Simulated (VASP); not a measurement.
Set up this calculation in VASP 6.6.1, as the native input.

```
Task                   : single point
Functional             : PBE
Potentials or basis    : VASP PAW PBE potentials, release 64 (Si, Ni, Cu)
Cutoff                 : 520 eV
k mesh                 : 3 × 2 × 3
Occupations            : methfessel-paxton, width 0.1 eV
Spin                   : no spin polarisation
Dipole correction      : no
Further INCAR settings : LREAL = Auto; ALGO = Normal; EDIFF = 1e-06; NBANDS = 140
```

The structure of CuSi16Ni16 (a cell with a defect) lies in POSCAR:

```
CuSi16Ni16
1.0
   -5.1384089300      3.3970617500      5.5985038700
    5.1384089300     -3.3970617500      5.5985038700
    5.1384089300      3.3970617500     -5.5985038700
Si Ni Cu
16 16 1
Direct
    0.1671225536      0.2022680731      0.7872981703
    0.1822127135      0.6894162913      0.2588569000
    0.6702802167      0.2069109567      0.2884001183
    0.6661548210      0.7033657332      0.7895348875
    0.3330125572      0.2929155091      0.2116425619
    0.3484021659      0.7895273335      0.7509019917
    0.8338169659      0.2927785398      0.7126629527
    0.7912440692      0.7892571839      0.1941967724
    0.3523254252      0.1482292912      0.5484044645
    0.3287979760      0.6131044712      0.0367240072
    0.8336881954      0.1179205920      0.0368963716
    0.8326848502      0.6127586302      0.5318599376
    0.1648132186      0.3832695730      0.4585829874
    0.1656717253      0.8791922193      0.9669132974
    0.6770120907      0.3833513445      0.9707057317
    0.6642952692      0.8792734148      0.4656362328
    0.4760551735      0.1021241374      0.8885938503
    0.4776831523      0.5928812829      0.3861882002
    0.9658120919      0.1021123335      0.3783294747
    0.9585805307      0.5926806374      0.8668327764
    0.0324153943      0.3980366304      0.1180555273
    0.0214888715      0.8994464640      0.6300551222
    0.5380551625      0.4059662706      0.6205912735
    0.5277432050      0.9062791923      0.1309808759
    0.0339567839      0.4087798743      0.6311593198
    0.0245320462      0.9106606616      0.1196126696
    0.5300924546      0.4087000226      0.1269571896
    0.5438423251      0.9105953874      0.6389059015
    0.4712214018      0.0914860178      0.3722883317
    0.4606467724      0.5728463133      0.8643371786
    0.9694608694      0.0898507882      0.8725049635
    0.9696631505      0.5880813372      0.3713041182
    0.1696371979      0.8907814579      0.4737219104
```

These files were run (other wordings do the same):

INCAR

```
  ALGO = Normal
  EDIFF = 1E-6
  ENCUT = 520
  GGA = PE
  ISIF = 2
  ISMEAR = 1
  LASPH = True
  LCHARG = True
  LELF = True
  LREAL = Auto
  LVHAR = True
  LWAVE = False
  NBANDS = 140
  NELM = 80
  PREC = Accurate
  SIGMA = 0.1
```

KPOINTS

```
k-points
0
Gamma
  3 2 3
```

Potentials or basis: VASP PAW PBE potentials, release 64 (Si, Ni, Cu).

Run with:

```sh
$ cat potpaw_PBE.64/Si/POTCAR potpaw_PBE.64/Ni/POTCAR potpaw_PBE.64/Cu/POTCAR > POTCAR
$ mpirun -np 1 vasp_std > vasp.out
```

It gave:

The pressure is 6.8 GPa and the largest force is 0.028 eV/Å. The band gap on the k mesh is zero (an odd number of electrons rules out a gap without spin polarisation).

Caveat: the k points lie up to 0.41 Å⁻¹ apart, too coarse for converged energies and pressures of a metal.

Wall time 23 min on 1 thread of Intel(R) Xeon(R) Platinum 8488C (Sapphire Rapids) (shared host), peak memory 0.78 GiB.
